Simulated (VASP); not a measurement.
# RbTi (Pm-3m) in VASP: a series of runs

The runs below take RbTi through single point, with r2SCAN.

Everything below comes from runs of VASP 6.6.1. Logs are shortened: lines on timing, memory, paths and dates and some standing lists are left out, and cuts for length are marked.

**1. The cell of the first run**

It takes space group Pm-3m (No. 221, cubic). The conventional cell has a = 3.946 Å, b = 3.946 Å, c = 3.946 Å, α = 90.00°, β = 90.00°, γ = 90.00°. Within 4.5 Å of Ti (site symmetry m-3m) lie 8 Rb at 3.42 Å and 6 Ti at 3.95 Å. Within 4.5 Å of Rb (site symmetry m-3m) lie 8 Ti at 3.42 Å and 6 Rb at 3.95 Å.

**2. Single point, r2SCAN**

The input, POSCAR:

```
RbTi
1.0
    3.9460370000      0.0000000000      0.0000000000
    0.0000000000      3.9460370000      0.0000000000
    0.0000000000      0.0000000000      3.9460370000
Ti Rb
1 1
Direct
    0.5000000000      0.5000000000      0.5000000000
    0.0000000000      0.0000000000      0.0000000000
```

The input, INCAR.step1:

```
PREC = Accurate ; ENCUT = 550
ISMEAR = -4 ; SIGMA = 0.1
LREAL = False ; LASPH = True
NELM = 120 ; NBANDS = 18
GGA = PE ; ALGO = Normal
EDIFF = 1E-5 ; LWAVE = True
LCHARG = False ; GGA_COMPAT = False
```

The input, INCAR.step2:

```
PREC = Accurate ; ENCUT = 550
EDIFF = 1E-6 ; ISMEAR = -4
SIGMA = 0.1 ; LREAL = False
LASPH = True ; NELM = 120
ALGO = Normal ; ISIF = 2
LWAVE = False ; LCHARG = False
METAGGA = R2SCAN ; LMIXTAU = True
NBANDS = 18 ; ISTART = 1
GGA_COMPAT = False
```

The input, KPOINTS:

```
regular mesh
0
Gamma
  5 5 5
```

Potentials or basis: VASP PAW PBE potentials, release 64 (Ti_sv, Rb_sv).

Launch:

```sh
$ cat potpaw_PBE.64/Ti_sv/POTCAR potpaw_PBE.64/Rb_sv/POTCAR > POTCAR
$ cp INCAR.step1 INCAR
$ mpirun -np 1 vasp_std > vasp.out
$ cp INCAR.step2 INCAR
$ mpirun -np 1 vasp_std > vasp.out
```

OUTCAR:

```text
PREC = Accurate
   ENCUT = 550
   EDIFF = 1E-6
   ISMEAR = -4
   LREAL = False
   LASPH = True
   NELM = 120
   ISIF = 2
   METAGGA = R2SCAN
   ISTART = 1

 ion  position               nearest neighbor table
   1  0.500  0.500  0.500-   2 3.42   2 3.42   2 3.42   2 3.42   2 3.42   2 3.42   2 3.42   2 3.42

   2  0.000  0.000  0.000-   1 3.42   1 3.42   1 3.42   1 3.42   1 3.42   1 3.42   1 3.42   1 3.42

  LATTYP: Found a simple cubic cell.
 ALAT       =     3.9460370000

  Lattice vectors:

 A1 = (   3.9460370000,   0.0000000000,   0.0000000000)
 A2 = (   0.0000000000,   3.9460370000,   0.0000000000)
 A3 = (   0.0000000000,   0.0000000000,   3.9460370000)

Analysis of symmetry for initial positions (statically):
=====================================================================
 Subroutine PRICEL returns:
 Original cell was already a primitive cell.

 Routine SETGRP: Setting up the symmetry group for a
 simple cubic supercell.

 Subroutine GETGRP returns: Found 48 space group operations
 (whereof 48 operations were pure point group operations)
 out of a pool of 48 trial point group operations.

The static configuration has the point symmetry O_h .

Analysis of symmetry for dynamics (positions and initial velocities):
=====================================================================
 Subroutine PRICEL returns:
 Original cell was already a primitive cell.

 Routine SETGRP: Setting up the symmetry group for a
 simple cubic supercell.

 Subroutine GETGRP returns: Found 48 space group operations
 (whereof 48 operations were pure point group operations)
 out of a pool of 48 trial point group operations.

The dynamic configuration has the point symmetry O_h .

 Subroutine INISYM returns: Found 48 space group operations
 (whereof 48 operations are pure point group operations),
 and found     1 'primitive' translations

----------------------------------------------------------------------------------------

                                     Primitive cell

  volume of cell :      61.4446

  direct lattice vectors                    reciprocal lattice vectors
     3.946037000  0.000000000  0.000000000     0.253418810  0.000000000  0.000000000
     0.000000000  3.946037000  0.000000000     0.000000000  0.253418810  0.000000000
     0.000000000  0.000000000  3.946037000     0.000000000  0.000000000  0.253418810

  length of vectors
     3.946037000  3.946037000  3.946037000     0.253418810  0.253418810  0.253418810

  position of ions in fractional coordinates (direct lattice)
     0.500000000  0.500000000  0.500000000
     0.000000000  0.000000000  0.000000000

  ion indices of the primitive-cell ions
   primitive index   ion index
                 1           1
                 2           2

----------------------------------------------------------------------------------------

 KPOINTS: regular mesh

Automatic generation of k-mesh.
 Grid dimensions read from file:
 generate k-points for:    5    5    5

 Generating k-lattice:

  Cartesian coordinates                     Fractional coordinates (reciprocal lattice)
     0.050683762  0.000000000  0.000000000     0.200000000  0.000000000  0.000000000
     0.000000000  0.050683762  0.000000000     0.000000000  0.200000000  0.000000000
     0.000000000  0.000000000  0.050683762     0.000000000  0.000000000  0.200000000

  Length of vectors
     0.050683762  0.050683762  0.050683762

  Shift w.r.t. Gamma in fractional coordinates (k-lattice)
     0.000000000  0.000000000  0.000000000

 TETIRR: Found     57 inequivalent tetrahedra from      750

 Subroutine IBZKPT returns following result:
 ===========================================

 Found     10 irreducible k-points:

 Following reciprocal coordinates:
            Coordinates               Weight
  0.000000  0.000000  0.000000      1.000000
  0.200000  0.000000  0.000000      6.000000
  0.400000  0.000000  0.000000      6.000000
  0.200000  0.200000  0.000000     12.000000
  0.400000  0.200000  0.000000     24.000000
  0.400000  0.400000  0.000000     12.000000
  0.200000  0.200000  0.200000      8.000000
  0.400000  0.200000  0.200000     24.000000
  0.400000  0.400000  0.200000     24.000000
  0.400000  0.400000  0.400000      8.000000
   k-points           NKPTS =     10   k-points in BZ     NKDIM =     10   number of bands    NBANDS=     18
   number of dos      NEDOS =    301   number of ions     NIONS =      2
   total plane-waves  NPLWV =  27000
   dimension x,y,z NGX =    30 NGY =   30 NGZ =   30
   dimension x,y,z NGXF=    60 NGYF=   60 NGZF=   60
   ions per type =               1   1
   NGX,Y,Z   is equivalent  to a cutoff of  12.64, 12.64, 12.64 a.u.
   NGXF,Y,Z  is equivalent  to a cutoff of  25.28, 25.28, 25.28 a.u.
 SYSTEM =  unknown system
   PREC   = accura    normal or accurate (medium, high low for compatibility)
   ISTART =      1    job   : 0-new  1-cont  2-samecut
   ICHARG =      0    charge: 1-file 2-atom 10-const
   ISPIN  =      1    spin polarized calculation?
   LNONCOLLINEAR =      F non collinear calculations
   LSORBIT =      F    spin-orbit coupling
   LASPH  =      T    aspherical Exc in radial PAW
   ENCUT  =  550.0 eV  40.42 Ry    6.36 a.u.   7.55  7.55  7.55*2*pi/ulx,y,z
   NELM   =    120;   NELMIN=  2; NELMDL=  0     # of ELM steps
   EDIFF  = 0.1E-05   stopping-criterion for ELM
   LREAL  =      F    real-space projection
   EDIFFG = 0.1E-04   stopping-criterion for IOM
   NSW    =      0    number of steps for IOM
   IBRION =     -1    ionic relax: 0-MD 1-quasi-New 2-CG
   NFREE  =      0    steps in history (QN), initial steepest desc. (CG)
   ISIF   =      2    stress and relaxation
   ISYM   =      2    0-nonsym 1-usesym 2-fastsym
   POTIM  = 0.5000    time-step for ionic-motion
   TEBEG  =    0.0;   TEEND  =   0.0 temperature during run
   PSTRESS=    0.0 pullay stress
   NELECT =      21.0000    total number of electrons
   NUPDOWN=      -1.0000    fix difference up-down
   EMIN   =  10.00;   EMAX   =-10.00  energy-range for DOS
   EFERMI =   0.00;   METHOD = LEGACY
   ISMEAR =    -4;   SIGMA  =   0.10  broadening in eV -4-tet -1-fermi 0-gaus
   EFERMI_NEDOS =   21; number of points for ismear=-14 and -15
   IALGO  =     38    algorithm
   IMIX   =      4    mixing-type and parameters
     AMIX     =   0.40;   BMIX     =  1.00
     AMIX_MAG =   1.60;   BMIX_MAG =  1.00
  volume/ion in A,a.u.               =      30.72       207.32
  Fermi-wavevector in a.u.,A,eV,Ry     =   1.144599  2.162979 17.825093  1.310107
  Thomas-Fermi vector in A             =   2.281291
   LORBIT       =      0    0 simple, 1 ext, 2 COOP (PROOUT), +10 PAW based schemes
   METAGGA = R2SCAN    functional components
   LHFCALC =     F    Hartree Fock is set to
   AEXX    =    0.0000 exact exchange contribution
   IVDW    =     0    specifies the selected vdW correction
   LEPSILON=     F    determine dielectric tensor
   LRPA    =     F    only Hartree local field effects (RPA)
 non-spin polarized calculation
 Fermi weights with tetrahedron method witout Bloechl corrections
  energy-cutoff  :      550.00
  volume of cell :       61.44
 maximum number of plane-waves:      1815
 NGX is ok and might be reduce to    30

 number of electron      20.9999991 magnetization

 Free energy of the ion-electron system (eV)
  ---------------------------------------------------
  ext. energy  EPLUGINS =         0.00000000
  ---------------------------------------------------
  free energy    TOTEN  =       -22.81470445 eV

  energy without entropy =      -22.81470445  energy(sigma->0) =      -22.81470445

 E-fermi :   3.4589     XC(G=0):  -9.4160

 val. band max:        3.4723575438   @ k =   0.4000   0.4000   0.4000
 cond. band min:       3.6968734694   @ k =   0.4000   0.4000   0.4000
 fundamental gap:      0.2245159257
 Fermi energy:         3.4589203304

 k-point     1 :       0.0000    0.0000    0.0000
  band No.  band energies     occupation
      1     -56.4315      2.00000
      2     -31.6540      2.00000
      3     -31.6540      2.00000
      4     -31.6540      2.00000
      5     -25.0959      2.00000
      6      -8.5369      2.00000
[... 10 lines left out ...]
     17      10.4354      0.00000
     18      10.4354      0.00000

 k-point     2 :       0.2000    0.0000    0.0000
  band No.  band energies     occupation
      1     -56.4313      2.00000
      2     -31.6597      2.00000
      3     -31.6536      2.00000
      4     -31.6536      2.00000
      5     -25.0816      2.00000
      6      -8.7742      2.00000
[... 10 lines left out ...]
     17       9.3705      0.00000
     18       9.3706      0.00000

 k-point     3 :       0.4000    0.0000    0.0000
  band No.  band energies     occupation
      1     -56.4309      2.00000
      2     -31.6688      2.00000
      3     -31.6530      2.00000
      4     -31.6529      2.00000
      5     -25.0582      2.00000
      6      -9.1230      2.00000
[... 10 lines left out ...]
     17       8.3503      0.00000
     18       8.3504      0.00000

 k-point     4 :       0.2000    0.2000    0.0000
  band No.  band energies     occupation
      1     -56.4310      2.00000
      2     -31.6594      2.00000
      3     -31.6589      2.00000
      4     -31.6532      2.00000
      5     -25.0682      2.00000
      6      -8.7721      2.00000
[... 10 lines left out ...]
     17       8.4480      0.00000
     18       9.2768      0.00000

 k-point     5 :       0.4000    0.2000    0.0000
  band No.  band energies     occupation
      1     -56.4306      2.00000
      2     -31.6681      2.00000
      3     -31.6583      2.00000
      4     -31.6525      2.00000
      5     -25.0466      2.00000
      6      -9.0743      2.00000
[... 10 lines left out ...]
     17       8.0774      0.00000
     18       8.9916      0.00000

 k-point     6 :       0.4000    0.4000    0.0000
  band No.  band energies     occupation
      1     -56.4302      2.00000
      2     -31.6670      2.00000
      3     -31.6668      2.00000
      4     -31.6519      2.00000
      5     -25.0276      2.00000
      6      -9.0017      2.00000
[... 10 lines left out ...]
     17       8.5483      0.00000
     18      10.2410      0.00000

 k-point     7 :       0.2000    0.2000    0.2000
  band No.  band energies     occupation
      1     -56.4308      2.00000
      2     -31.6590      2.00000
      3     -31.6585      2.00000
      4     -31.6584      2.00000
      5     -25.0555      2.00000
      6      -8.7561      2.00000
[... 10 lines left out ...]
     17       7.9816      0.00000
     18       9.4795      0.00000

 k-point     8 :       0.4000    0.2000    0.2000
  band No.  band energies     occupation
      1     -56.4304      2.00000
      2     -31.6674      2.00000
      3     -31.6579      2.00000
      4     -31.6577      2.00000
      5     -25.0348      2.00000
      6      -9.0333      2.00000
[... 10 lines left out ...]
     17       8.6444      0.00000
     18       8.9963      0.00000

 k-point     9 :       0.4000    0.4000    0.2000
  band No.  band energies     occupation
      1     -56.4300      2.00000
      2     -31.6664      2.00000
      3     -31.6663      2.00000
      4     -31.6571      2.00000
      5     -25.0156      2.00000
      6      -8.9718      2.00000
[... 10 lines left out ...]
     17       9.1171      0.00000
     18       9.8123      0.00000

 k-point    10 :       0.4000    0.4000    0.4000
  band No.  band energies     occupation
      1     -56.4296      2.00000
      2     -31.6656      2.00000
      3     -31.6655      2.00000
      4     -31.6655      2.00000
      5     -24.9959      2.00000
      6      -8.9249      2.00000
[... 10 lines left out ...]
     17       8.4087      0.00000
     18      11.0347      0.00000

------------------------ aborting loop because EDIFF is reached ----------------------------------------

  FORCE on cell =-STRESS in cart. coord.  units (eV):
  Direction    XX          YY          ZZ          XY          YZ          ZX
  --------------------------------------------------------------------------------------
  -------------------------------------------------------------------------------------
  Total        1.0243467      1.0243467      1.0243467     -0.0000000     -0.0000000      0.0000000
  in kB       26.7100117     26.7100117     26.7100117     -0.0000000     -0.0000000      0.0000000
  external PRESSURE =      26.7100117 kB  Pullay stress =       0.0000000 kB

 VOLUME and BASIS-vectors are now :
 -----------------------------------------------------------------------------
  energy-cutoff  :      550.00
  volume of cell :       61.44
      direct lattice vectors                 reciprocal lattice vectors
     3.946037000  0.000000000  0.000000000     0.253418810  0.000000000  0.000000000
     0.000000000  3.946037000  0.000000000     0.000000000  0.253418810  0.000000000
     0.000000000  0.000000000  3.946037000     0.000000000  0.000000000  0.253418810

 POSITION                                       TOTAL-FORCE (eV/Angst)
 -----------------------------------------------------------------------------------
      1.97302      1.97302      1.97302         0.000000      0.000000      0.000000
      0.00000      0.00000      0.00000         0.000000      0.000000      0.000000
 -----------------------------------------------------------------------------------
    total drift:                                0.000000      0.000000      0.000000

  FREE ENERGIE OF THE ION-ELECTRON SYSTEM (eV)
  ---------------------------------------------------
  free  energy   TOTEN  =       -22.8147044517 eV

  energy  without entropy=      -22.8147044517  energy(sigma->0) =      -22.81470445
```

It took 38 s on 1 thread of Intel Xeon 8481C, shared host; peak memory 0.17 GiB.

What came out:

```
Free energy            : -22.8147 eV
Pressure               : 2.7 GPa
Band gap on the k mesh : zero (an odd number of electrons rules out a gap without spin polarisation)
```

Levels at points of the mesh, in eV from the Fermi level:
| k point | band 9 | band 10 | band 11 | band 12 | band 13 | band 14 |
| --- | --- | --- | --- | --- | --- | --- |
| (0.00, 0.00, 0.00) | -3.79 | -1.08 | -1.08 | 1.01 | 1.01 | 1.01 |

Caveat: the PAW data sets were made with another functional, which shifts forces and pressure a little; tetrahedron occupations give inexact forces and stress in metals.

**3. Single point, r2SCAN**

POSCAR is that of step 2.

The input, INCAR.step1:

```
ALGO = Normal
EDIFF = 1E-5
ENCUT = 550
GGA = PE
GGA_COMPAT = F
ISMEAR = -1
LASPH = T
LCHARG = F
LREAL = F
LWAVE = T
NBANDS = 18
NELM = 120
PREC = Accurate
SIGMA = 0.1
```

The input, INCAR.step2:

```
ALGO = Normal
EDIFF = 1E-6
ENCUT = 550
GGA_COMPAT = F
ISIF = 2
ISMEAR = -1
ISTART = 1
LASPH = T
LCHARG = F
LMIXTAU = T
LREAL = F
LWAVE = F
METAGGA = R2SCAN
NBANDS = 18
NELM = 120
PREC = Accurate
SIGMA = 0.1
```

The input, KPOINTS:

```
k-points
0
Gamma
  5 5 5
```

Potentials or basis: VASP PAW PBE potentials, release 64 (Ti_sv, Rb_sv).

Launch:

```sh
$ cat potpaw_PBE.64/Ti_sv/POTCAR potpaw_PBE.64/Rb_sv/POTCAR > POTCAR
$ cp INCAR.step1 INCAR
$ mpirun -np 1 vasp_std > vasp.out
$ cp INCAR.step2 INCAR
$ mpirun -np 1 vasp_std > vasp.out
```

It took 53 s on 1 thread of Intel Xeon 8481C, shared host; peak memory 0.17 GiB.

The run converged. Its results:

```
Free energy            : -22.9355 eV
Pressure               : 2.8 GPa
Band gap on the k mesh : zero (an odd number of electrons rules out a gap without spin polarisation)
```

Levels at points of the mesh, in eV from the Fermi level:
| k point | band 8 | band 9 | band 10 | band 11 | band 12 | band 13 | band 14 | band 15 |
| --- | --- | --- | --- | --- | --- | --- | --- | --- |
| (0.00, 0.00, 0.00) | -12.03 | -3.82 | -1.12 | -1.12 | 0.99 | 0.99 | 0.99 | 4.56 |

Caveat: the PAW data sets were made with another functional, which shifts forces and pressure a little.

The gap in the log of VASP goes by the Fermi energy; the results here count the filled bands.